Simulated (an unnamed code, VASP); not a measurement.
# NbN in VASP and in the unnamed code

File INCAR:

```
SYSTEM = NbN
PREC = Accurate
ENCUT = 600
EDIFF = 1E-6
ISMEAR = 0
SIGMA = 0.05
LREAL = .False.
LASPH = .True.
NELM = 200
ALGO = Normal
ISIF = 2
LWAVE = .False.
LCHARG = .True.
ISPIN = 2
MAGMOM = 0.06 -0.01
LORBIT = 11
LMAXMIX = 4
LDAU = .True.
LDAUTYPE = 2
LDAUL = 2 -1
LDAUU = 3 0
LDAUJ = 0 0
LDAUPRINT = 1
GGA = CA
LELF = .True.
LVHAR = .True.
NBANDS = 20
GGA_COMPAT = .False.
```

The input KPOINTS:

```
Automatic mesh
0
Gamma
  7 7 7
  0 0 0
```

The input POSCAR:

```
NbN
1.0
    0.0000000000      2.1945007300      2.1945007300
    2.1945007300      0.0000000000      2.1945007300
    2.1945007300      2.1945007300      0.0000000000
Nb N
1 1
Direct
    0.5000000000      0.5000000000      0.5000000000
    0.0000000000      0.0000000000      0.0000000000
```

Input for the unnamed code:

```yaml
crystal:
  lattice:
    - [0.0, 2.19450073, 2.19450073]
    - [2.19450073, 0.0, 2.19450073]
    - [2.19450073, 2.19450073, 0.0]
  atoms:
    - { symbol: Nb, position: [0.5, 0.5, 0.5], spin: 2.0 }
    - { symbol: "N", position: [0.0, 0.0, 0.0] }
basis:
  ecutwfc: 420
  ecutrho_ratio: 4
kpoints:
  mp_grid: { grid: [7, 7, 7] }
hamiltonian:
  xc: lda
  hubbard:
    sites:
      - { site: 0, l: d, u_eff: 3.0, starting_ns: [{ spin: up, occupation_matrix: s0up }, { spin: down, occupation_matrix: s0down }] }
    occupation_matrices:
      s0up:
        matrix:
          - [0.83097, 0.12416, 0.2727, 0.04623, 0.14433]
          - [0.12416, 0.08957, 0.11248, 0.06001, -0.17198]
          - [0.2727, 0.11248, 0.21066, 0.0896, -0.223]
          - [0.04623, 0.06001, 0.0896, 0.07805, -0.19497]
          - [0.14433, -0.17198, -0.223, -0.19497, 0.79076]
      s0down:
        matrix:
          - [0.02, 0.0, 0.0, 0.0, 0.0]
          - [0.0, 0.02, 0.0, 0.0, 0.0]
          - [0.0, 0.0, 0.02, 0.0, 0.0]
          - [0.0, 0.0, 0.0, 0.02, 0.0]
          - [0.0, 0.0, 0.0, 0.0, 0.02]
    ns_hold: until_converged
scf:
  occupations: { method: gaussian, width: 0.05 }
  lower_state_search: "off"
  max_iter: 150
output:
  forces: true
  stress: true
  eigenvalues: true
  populations: true
  hubbard: { sites: [{ site: 0, l: d }] }
  write_density: true
  write_potential: true
  elf: true
  volumetric_format: npy
magnetization:
  spin_polarized: true
```

Alike in both runs: task single point; functional LDA; k mesh 7 × 7 × 7; occupations gaussian, width 0.05 eV; collinear spin; Hubbard terms Nb d U = 3.0 eV.

```csv
,VASP,unnamed code
version,VASP 6.6.1,unnamed code
potentials or method,"VASP PAW LDA potentials, release 64 (Nb_sv, N)","scalar-relativistic, plane waves, PAW"
plane-wave cutoff (eV),600,420
valence electrons in the cell,18,18
```

```tsv
	VASP	unnamed code	unnamed code less VASP
gap on the k mesh at the Fermi level (eV)	none	none	-
pressure (GPa)	-0.4	-5.8	-5.36
net moment per atom (μB)	0.00	0.04	+0.040
size of the moment on the site where the two differ most (μB)	0.00	0.05	+0.048
```

LDA's correlation is that of Perdew and Zunger in VASP and of Perdew and Wang (1992) in the unnamed code. Site moments also hang on the region over which each program counts them. The programs project onto different local orbitals, so the same U acts differently, and such runs can settle in different states. A gap of «none» marks a metal or a gap that the smearing closes. The unnamed code's warnings: filled band counts differ across k points, negative dielectric reading, seeded moment not kept, specified occupation not kept, symmetry narrowed by occupation matrices.

Cost of the runs:

|  | VASP | unnamed code |
| --- | --- | --- |
| wall time | not given | 25 s |
| run on | 1 core | 2 threads |
| processor | Intel Xeon 8259CL | Intel Xeon Platinum 8488C (Sapphire Rapids) |
| launch command | `mpirun -np 1 vasp_std > vasp.out` | `dft run input.yaml --threads 2 --pin off --max-ram 3072MiB --backend cpu --events-out ev --progress --plain --runs-dir out` |

Each run was timed once on a host shared with other jobs, which can slow it. A time includes anything else that the run computed. The unnamed code was a development build.
